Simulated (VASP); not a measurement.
# Si48HC48 (a cell with a defect) in VASP: relaxation of the atoms with PBEsol

Aim: the relaxation of the atoms of Si48HC48 (a cell with a defect) with PBEsol.

Everything below comes from runs of VASP 6.6.1. Logs are shortened: lines on timing, memory, paths and dates and some standing lists are left out, and cuts for length are marked.

**1. The cell of the first run**

The cell holds a defect, 97 atoms: a = 9.234 Å, b = 10.663 Å, c = 10.076 Å, α = 90.00°, β = 90.00°, γ = 90.00°.

**2. Relaxation of the atoms, PBEsol, collinear spin**

File INCAR:

```
PREC = Accurate
ENCUT = 520
EDIFF = 1E-7
ISMEAR = -1
SIGMA = 0.05
LREAL = Auto
LASPH = T
NELM = 200
ALGO = Normal
ISIF = 2
LWAVE = F
LCHARG = F
ISPIN = 2
MAGMOM = 0 0 0 0 0 0 0.167 0 0 0 0 0 0 0 0 0 0 0 0 0 0 0 0 0 0 0 0 0 0 0 0 0 0 0 0 0 0 0 0 0 0 0 0 0 0 0 0 0 0 0 0 0 0 0 0 0 0 0 0 0 0 0 0 0 0 0 0.167 0 0 0 0 0 0 0 0.167 0 0 0.167 0.167 0 0 0 0 0 0 0 0 0 0 0 0 0 0 0 0 0 0.167
LORBIT = 11
GGA = PS
IBRION = 2
NSW = 100
EDIFFG = -0.03
ISYM = -1
GGA_COMPAT = F
NELMIN = 4
KPAR = 1
```

File KPOINTS:

```
explicit points
1
Reciprocal
  0.25000000   0.25000000   0.25000000 1
```

File POSCAR:

```
Si48HC48
1.0
    9.2342040000      0.0000000000      0.0000000000
    0.0000000000     10.6627400000      0.0000000000
    0.0000000000      0.0000000000     10.0759470000
Si C H
48 48 1
Direct
    0.9981880000      0.9990790000      0.4962510000
    0.3316850000      0.9996160000      0.5001600000
    0.1647750000      0.2526410000      0.5013450000
    0.9967050000      0.5012650000      0.5004050000
    0.6662140000      0.9999730000      0.4975710000
    0.4993210000      0.2504270000      0.5012350000
    0.2713080000      0.4473370000      0.5028650000
    0.1663270000      0.7477760000      0.5008810000
    0.8314220000      0.2490790000      0.4993730000
    0.6701030000      0.5046230000      0.4977590000
    0.5027270000      0.7511500000      0.5027340000
    0.8330460000      0.7477800000      0.4992280000
    0.0004940000      0.1663910000      0.2516390000
    0.3329280000      0.1656380000      0.2485650000
    0.1658900000      0.4158520000      0.2480000000
    0.9986670000      0.6667760000      0.2510280000
    0.6649340000      0.1636360000      0.2530340000
    0.5011090000      0.4156800000      0.2495840000
    0.3363650000      0.6641580000      0.2508880000
    0.1695030000      0.9131430000      0.2502460000
    0.8347870000      0.4163800000      0.2507790000
    0.6668340000      0.6668210000      0.2492740000
    0.5015700000      0.9188590000      0.2509360000
    0.8298760000      0.9128660000      0.2529290000
    0.1681950000      0.0853890000      0.7499690000
    0.0021270000      0.3372330000      0.7511500000
    0.5024100000      0.0838100000      0.7474700000
    0.3349820000      0.3356050000      0.7470580000
    0.1685180000      0.5873700000      0.7509580000
    0.9960300000      0.8337550000      0.7490410000
    0.8331150000      0.0827170000      0.7473690000
    0.6638240000      0.3326430000      0.7531700000
    0.5000500000      0.5849720000      0.7519800000
    0.3340460000      0.8333360000      0.7487740000
    0.8298030000      0.5846850000      0.7522430000
    0.6667170000      0.8306150000      0.7536890000
    0.0001490000      0.0021570000      0.9998390000
    0.3297320000      0.9975640000      0.9995230000
    0.1664320000      0.2497680000      0.0028260000
    0.9982360000      0.4976210000      0.0009620000
    0.6685110000      0.0018090000      0.9973850000
    0.4930920000      0.2508630000      0.0005060000
    0.3299260000      0.5052700000      0.0007460000
    0.1687940000      0.7504710000      0.9999330000
    0.8326360000      0.2492690000      0.0006870000
    0.6666650000      0.5003360000      0.9987110000
    0.5010420000      0.7511940000      0.0023100000
    0.8328970000      0.7490490000      0.9991360000
    0.0005970000      0.0016020000      0.1868060000
    0.3322120000      0.9981380000      0.1913010000
    0.1641040000      0.2483620000      0.1878990000
    0.0010680000      0.4966360000      0.1866920000
    0.6642790000      0.9996260000      0.1875570000
    0.4986780000      0.2481380000      0.1859270000
    0.3306570000      0.5009190000      0.1891780000
    0.1685910000      0.7473390000      0.1857430000
    0.8323910000      0.2479100000      0.1872810000
    0.6670290000      0.5014230000      0.1873340000
    0.5003160000      0.7501530000      0.1874320000
    0.8329090000      0.7500850000      0.1902940000
    0.9978250000      0.0013590000      0.6867580000
    0.3346730000      0.0029080000      0.6872560000
    0.1663420000      0.2510100000      0.6858160000
    0.9999420000      0.4994240000      0.6889590000
    0.6698570000      0.9993330000      0.6895420000
    0.5016550000      0.2493700000      0.6876570000
    0.3347210000      0.4996270000      0.6884190000
    0.1681010000      0.7521230000      0.6871020000
    0.8304940000      0.2500040000      0.6870850000
    0.6669890000      0.4976360000      0.6903320000
    0.5025090000      0.7507950000      0.6898380000
    0.8313270000      0.7500820000      0.6867200000
    0.9999020000      0.1661100000      0.4370410000
    0.3347070000      0.1675950000      0.4380890000
    0.1663460000      0.4192330000      0.4389440000
    0.9996870000      0.6645680000      0.4399420000
    0.6682000000      0.1662190000      0.4381860000
    0.5016220000      0.4179320000      0.4392100000
    0.3325620000      0.6657970000      0.4362100000
    0.1675900000      0.9168630000      0.4381450000
    0.8333490000      0.4149140000      0.4414980000
    0.6674240000      0.6649260000      0.4355960000
    0.5009900000      0.9174000000      0.4393990000
    0.8319540000      0.9183640000      0.4335420000
    0.1700100000      0.0858110000      0.9414700000
    0.0004460000      0.3316740000      0.9388220000
    0.5015360000      0.0825360000      0.9369200000
    0.3349840000      0.3316190000      0.9391660000
    0.1658250000      0.5802320000      0.9382220000
    0.9998090000      0.8324600000      0.9374040000
    0.8310670000      0.0796430000      0.9375750000
    0.6693600000      0.3349770000      0.9350160000
    0.5011720000      0.5836130000      0.9345170000
    0.3364450000      0.8311240000      0.9410630000
    0.8379410000      0.5835630000      0.9397160000
    0.6662330000      0.8347690000      0.9378350000
    0.3922630000      0.5511730000      0.5015290000
```

Potentials or basis: VASP PAW PBE potentials, release 64 (Si, C, H).

Started as:

```console
$ cat potpaw_PBE.64/Si/POTCAR potpaw_PBE.64/C/POTCAR potpaw_PBE.64/H/POTCAR > POTCAR
$ mpirun -np 8 vasp_std > vasp.out
```

OUTCAR:

```text
PREC = Accurate
   ENCUT = 520
   EDIFF = 1E-7
   ISMEAR = -1
   LREAL = Auto
   LASPH = T
   NELM = 200
   ISIF = 2
   ISPIN = 2
   LORBIT = 11
   GGA = PS
   IBRION = 2
   NSW = 100
   EDIFFG = -0.03
   ISYM = -1
   NELMIN = 4

 ion  position               nearest neighbor table
   1  0.998  0.999  0.496-  84 1.87  73 1.88  80 1.89  61 1.92  13 3.04  24 3.04   5 3.07   9 3.08
                             2 3.08  20 3.08  12 3.08  31 3.09   8 3.10  30 3.10   3 3.11  25 3.14
   2  0.332  1.000  0.500-  80 1.86  62 1.89  83 1.89  74 1.90  34 3.07  20 3.07  25 3.07   1 3.08
                            27 3.08  23 3.08  11 3.08   8 3.09   5 3.09   6 3.09  14 3.09   3 3.11
   3  0.165  0.253  0.501-  63 1.86  75 1.88  73 1.89  74 1.92   7 2.30  28 3.06  26 3.07   4 3.07
                            25 3.08  13 3.08   9 3.08   6 3.09  15 3.09   2 3.11   1 3.11  14 3.12
   4  0.997  0.501  0.500-  76 1.84  81 1.86  75 1.90  64 1.90   7 2.60  10 3.02  12 3.03   8 3.06
                            21 3.06  16 3.07   3 3.07  26 3.07   9 3.09  35 3.10  29 3.12  15 3.12
   5  0.666  1.000  0.498-  83 1.86  77 1.87  84 1.88  65 1.93  17 3.02  24 3.04  23 3.04  11 3.05
                             9 3.06   1 3.07  27 3.07  31 3.08   6 3.08   2 3.09  12 3.10
   6  0.499  0.250  0.501-  74 1.87  66 1.88  78 1.89  77 1.91   7 2.97  28 3.04  27 3.05   9 3.07
                            17 3.07   5 3.08  32 3.09  18 3.09   3 3.09   2 3.09  14 3.11  10 3.14
   7  0.271  0.447  0.503-  75 1.20  97 1.57  67 2.04  78 2.24   3 2.30  79 2.49   4 2.60  15 2.77
                            28 2.80   6 2.97  29 3.06
   8  0.166  0.748  0.501-  68 1.88  76 1.88  79 1.88  80 1.91  29 3.05   4 3.06  34 3.08  12 3.08
                            16 3.08  20 3.08   2 3.09  30 3.09   1 3.10  19 3.10  11 3.11
   9  0.831  0.249  0.499-  77 1.85  81 1.86  69 1.89  73 1.90  17 3.06   5 3.06  31 3.06   6 3.07
                            13 3.07  21 3.08   3 3.08   1 3.08   4 3.09  10 3.11  32 3.12  26 3.13
  10  0.670  0.505  0.498-  82 1.82  81 1.87  78 1.90  70 1.94  12 3.00   4 3.02  22 3.04  11 3.05
                            21 3.06  35 3.08  18 3.10   9 3.11  33 3.12   6 3.14
  11  0.503  0.751  0.503-  83 1.88  71 1.89  82 1.90  79 1.94  10 3.05  12 3.05   5 3.05  34 3.06
                            36 3.07  33 3.07   2 3.08  22 3.10  23 3.10   8 3.11  19 3.11
  12  0.833  0.748  0.499-  76 1.87  82 1.88  72 1.89  84 1.94  10 3.00   4 3.03  24 3.04  11 3.05
                            16 3.06  30 3.07  22 3.07   8 3.08   1 3.08  35 3.09   5 3.10  36 3.12
  13  0.000  0.166  0.252-  51 1.86  73 1.87  49 1.87  57 1.89   1 3.04  15 3.07  39 3.07  14 3.07
                             9 3.07  21 3.07   3 3.08  37 3.08  45 3.09  17 3.10  20 3.12  24 3.13
  14  0.333  0.166  0.249-  54 1.87  50 1.88  51 1.89  74 1.91  42 3.04  39 3.05  23 3.06  17 3.07
                            13 3.07  15 3.08  38 3.08  18 3.09  20 3.09   2 3.09   6 3.11   3 3.12
  15  0.166  0.416  0.248-  52 1.85  55 1.87  51 1.89  75 1.92   7 2.77  39 3.04  21 3.06  40 3.06
                            13 3.07  43 3.07  19 3.08  14 3.08  16 3.09   3 3.09  18 3.10   4 3.12
  16  0.999  0.667  0.251-  60 1.87  76 1.90  56 1.91  52 1.93  24 3.05  12 3.06  20 3.06  22 3.06
                            21 3.07   4 3.07   8 3.08  15 3.09  48 3.09  40 3.10  44 3.11  19 3.12
  17  0.665  0.164  0.253-  77 1.87  53 1.87  54 1.90  57 1.91  23 3.01   5 3.02   9 3.06  14 3.07
                             6 3.07  24 3.08  18 3.08  13 3.10  41 3.10  45 3.11  21 3.12  42 3.14
  18  0.501  0.416  0.250-  58 1.89  54 1.90  78 1.91  55 1.92  19 3.06  42 3.06  21 3.08  17 3.08
                            22 3.08  14 3.09   6 3.09  46 3.09  15 3.10  10 3.10  43 3.11
  19  0.336  0.664  0.251-  55 1.85  79 1.87  59 1.88  56 1.90  43 3.04  22 3.05  18 3.06  20 3.07
[... 105 lines left out ...]
  95  0.838  0.584  0.940-  40 1.85  48 1.86  35 1.89  46 1.91
  96  0.666  0.835  0.938-  36 1.86  41 1.88  47 1.88  48 1.89
  97  0.392  0.551  0.502-   7 1.57

 -----------------------------------------------------------------------------
|                                                                             |
|           W    W    AA    RRRRR   N    N  II  N    N   GGGG   !!!           |
|           W    W   A  A   R    R  NN   N  II  NN   N  G    G  !!!           |
|           W    W  A    A  R    R  N N  N  II  N N  N  G       !!!           |
|           W WW W  AAAAAA  RRRRR   N  N N  II  N  N N  G  GGG   !            |
|           WW  WW  A    A  R   R   N   NN  II  N   NN  G    G                |
|           W    W  A    A  R    R  N    N  II  N    N   GGGG   !!!           |
|                                                                             |
|     The distance between some ions is very small. Please check the          |
|     nearest-neighbor list in the OUTCAR file.                               |
|     I HOPE YOU KNOW WHAT YOU ARE DOING!                                     |
|                                                                             |
[... 686 lines left out ...]

 E-fermi :   9.9652     XC(G=0): -11.5182

 val. band max:        9.7738992990   @ k =   0.2500   0.2500   0.2500
 cond. band min:      10.1565128371   @ k =   0.2500   0.2500   0.2500
 fundamental gap:      0.3826135381
 Fermi energy:         9.9651698496

 spin component 1

 k-point     1 :       0.2500    0.2500    0.2500
  band No.  band energies     occupation
      1      -7.2540      1.00000
      2      -6.7487      1.00000
      3      -6.5710      1.00000
      4      -6.4714      1.00000
      5      -6.1057      1.00000
      6      -5.9522      1.00000
[... 406 lines left out ...]
    203      11.6872      0.00000
    204      11.7814      0.00000
 [bands above 204 left out]

[... ionic steps 4 to 40 ...]

--------------------------------------- Ionic step       41  -------------------------------------------

 number of electron     385.0000016 magnetization       0.9847755

------------------------ aborting loop because EDIFF is reached ----------------------------------------
[... 257 lines left out ...]
--------------------------------------- Ionic step       43  -------------------------------------------

 number of electron     385.0000016 magnetization       0.9848178

 Free energy of the ion-electron system (eV)
  ---------------------------------------------------
  ext. energy  EPLUGINS =         0.00000000
  ---------------------------------------------------
  free energy    TOTEN  =      -764.49345243 eV

  energy without entropy =     -764.48898821  energy(sigma->0) =     -764.49122032

 E-fermi :  10.0142     XC(G=0): -11.5142

 val. band max:        9.7705538406   @ k =   0.2500   0.2500   0.2500
 cond. band min:      10.2578696981   @ k =   0.2500   0.2500   0.2500
 fundamental gap:      0.4873158576
 Fermi energy:        10.0141978978

 spin component 1

 k-point     1 :       0.2500    0.2500    0.2500
  band No.  band energies     occupation
      1      -7.1903      1.00000
      2      -6.6647      1.00000
      3      -6.5783      1.00000
      4      -6.4661      1.00000
      5      -6.0595      1.00000
      6      -5.9523      1.00000
[... 406 lines left out ...]
    203      11.7801      0.00000
    204      11.8483      0.00000
 [bands above 204 left out]

------------------------ aborting loop because EDIFF is reached ----------------------------------------

  FORCE on cell =-STRESS in cart. coord.  units (eV):
  Direction    XX          YY          ZZ          XY          YZ          ZX
  --------------------------------------------------------------------------------------
  -------------------------------------------------------------------------------------
  Total        6.7413506     16.7184791      8.8948719      3.7637316     -3.4382405      1.5255255
  in kB       10.8868775     26.9993427     14.3646855      6.0782012     -5.5525526      2.4636323
  external PRESSURE =      17.4169685 kB  Pullay stress =       0.0000000 kB
[... 112 lines left out ...]
  FREE ENERGIE OF THE ION-ELECTRON SYSTEM (eV)
  ---------------------------------------------------
  free  energy   TOTEN  =      -764.4934524281 eV

  energy  without entropy=     -764.4889882070  energy(sigma->0) =     -764.49122032

 reached required accuracy - stopping structural energy minimisation

 total charge

# of ion       s       p       d       tot
------------------------------------------
    1        0.710   0.980   0.000   1.691
    2        0.710   0.974   0.000   1.684
    3        0.708   0.966   0.000   1.674
    4        0.709   0.973   0.000   1.682
    5        0.712   0.983   0.000   1.694
    6        0.707   0.965   0.000   1.672
[... 89 lines left out ...]
   96        0.834   1.705   0.000   2.539
   97        0.649   0.059   0.000   0.708
--------------------------------------------------
tot         74.788 128.573   0.000 203.361

 magnetization (x)

# of ion       s       p       d       tot
------------------------------------------
    1        0.000   0.001   0.000   0.002
    2        0.001   0.002   0.000   0.003
    3        0.004   0.002   0.000   0.006
    4        0.001   0.002   0.000   0.003
    5        0.001   0.001   0.000   0.002
    6        0.002   0.001   0.000   0.004
[... 89 lines left out ...]
   96        0.000   0.000   0.000   0.000
   97       -0.001   0.005   0.000   0.004
--------------------------------------------------
tot          0.076   0.286   0.000   0.362
```

Run time: 33 min. Hardware: 8 MPI ranks of Intel Xeon 6975P-C (Granite Rapids), shared host; peak memory 0.39 GiB.

Results:

```
Free energy                                           : -764.4935 eV
Pressure after relaxing                               : 1.7 GPa
Largest force after relaxing                          : 0.027 eV/Å
Net moment                                            : 0.98 μB per cell
Site moments                                          : Si +0.00, +0.01, +0.15, -0.00 (each value once); C +0.00, -0.00, +0.01, +0.02 (each value once); H +0.00 μB
Valence electrons inside the program's atomic spheres : Si 1.69, 1.68, 1.67, 1.75, 1.70 (each value once); C 2.54, 2.53, 2.52, 2.55, 2.60 (each value once); H 0.71
```

Forces in eV/Å, atoms in the order of the input:
```
Si   0.008  0.012  0.005
Si  -0.005  0.006  0.005
Si   0.003  0.004  0.001
Si   0.007  0.000 -0.004
Si   0.011  0.002 -0.005
Si   0.000  0.007 -0.002
Si   0.008 -0.008 -0.001
Si   0.009  0.013 -0.013
Si   0.003 -0.001  0.000
Si   0.006  0.003  0.002
Si  -0.004  0.000 -0.010
Si   0.000 -0.001  0.004
Si   0.005  0.008  0.000
Si   0.000 -0.010 -0.001
Si  -0.005  0.003  0.008
Si   0.007  0.013  0.002
Si  -0.005  0.000  0.009
Si   0.002  0.005 -0.008
Si  -0.004 -0.005  0.000
Si  -0.002 -0.001  0.001
Si   0.004  0.000  0.002
Si   0.002  0.000  0.010
Si  -0.005  0.003  0.002
Si   0.004 -0.008 -0.001
Si  -0.003 -0.004 -0.004
Si  -0.007 -0.003 -0.002
Si  -0.002 -0.002 -0.005
Si  -0.002 -0.007 -0.008
Si   0.000  0.005 -0.001
Si   0.002 -0.002  0.004
Si   0.000  0.001  0.005
Si  -0.002  0.000 -0.001
Si  -0.001  0.002 -0.004
Si   0.000  0.004 -0.001
Si  -0.001  0.004 -0.001
Si  -0.005 -0.001 -0.001
Si  -0.009 -0.001  0.001
Si  -0.009  0.002  0.011
Si  -0.005 -0.001  0.003
Si   0.005  0.002  0.007
Si   0.002  0.002 -0.007
Si  -0.001  0.006  0.003
Si  -0.001  0.001  0.001
Si  -0.001  0.004  0.004
Si  -0.006 -0.008  0.005
Si   0.008 -0.003  0.000
Si  -0.007 -0.002 -0.006
Si   0.005 -0.001  0.000
C   -0.004  0.003 -0.002
C    0.005 -0.001  0.001
C    0.005 -0.006 -0.011
C   -0.004  0.003 -0.002
C    0.002 -0.003 -0.001
C    0.003 -0.001  0.001
C    0.010 -0.007 -0.001
C    0.000  0.001 -0.002
C   -0.005 -0.004  0.000
C   -0.003 -0.001 -0.005
C    0.007  0.000 -0.006
C   -0.002  0.001  0.000
C    0.003 -0.003  0.007
C    0.002 -0.004 -0.001
C    0.004  0.002 -0.003
C    0.003 -0.008  0.009
C    0.000 -0.002  0.001
C    0.001  0.000  0.010
C    0.000  0.004  0.010
C    0.001  0.004  0.005
C    0.003  0.000  0.006
C   -0.001 -0.002 -0.007
C    0.005  0.000  0.003
C   -0.001 -0.003  0.005
C    0.002  0.004  0.004
C    0.002 -0.004 -0.003
C    0.004  0.003  0.002
C   -0.006 -0.004 -0.007
C   -0.001  0.003 -0.002
C   -0.013  0.000  0.001
C   -0.004  0.022 -0.003
C    0.004  0.001 -0.001
C   -0.010  0.008 -0.003
C    0.000  0.000  0.000
C    0.000 -0.005 -0.003
C   -0.002  0.000 -0.006
C   -0.001 -0.003 -0.002
C   -0.005 -0.005 -0.005
C   -0.001 -0.002  0.001
C   -0.002  0.013  0.000
C    0.003  0.009 -0.007
C   -0.005  0.001 -0.001
C    0.002 -0.003  0.005
C   -0.002 -0.004  0.003
C   -0.002 -0.008  0.008
C    0.006 -0.006 -0.006
C    0.003 -0.009 -0.004
C    0.001 -0.005  0.006
H   -0.020 -0.019  0.001
```

Stress tensor (GPa, compression positive):
```
 1.09  0.61  0.25
 0.61  2.70 -0.56
 0.25 -0.56  1.44
```

Caveat: the PAW data sets were made with another functional, which shifts forces and pressure a little.
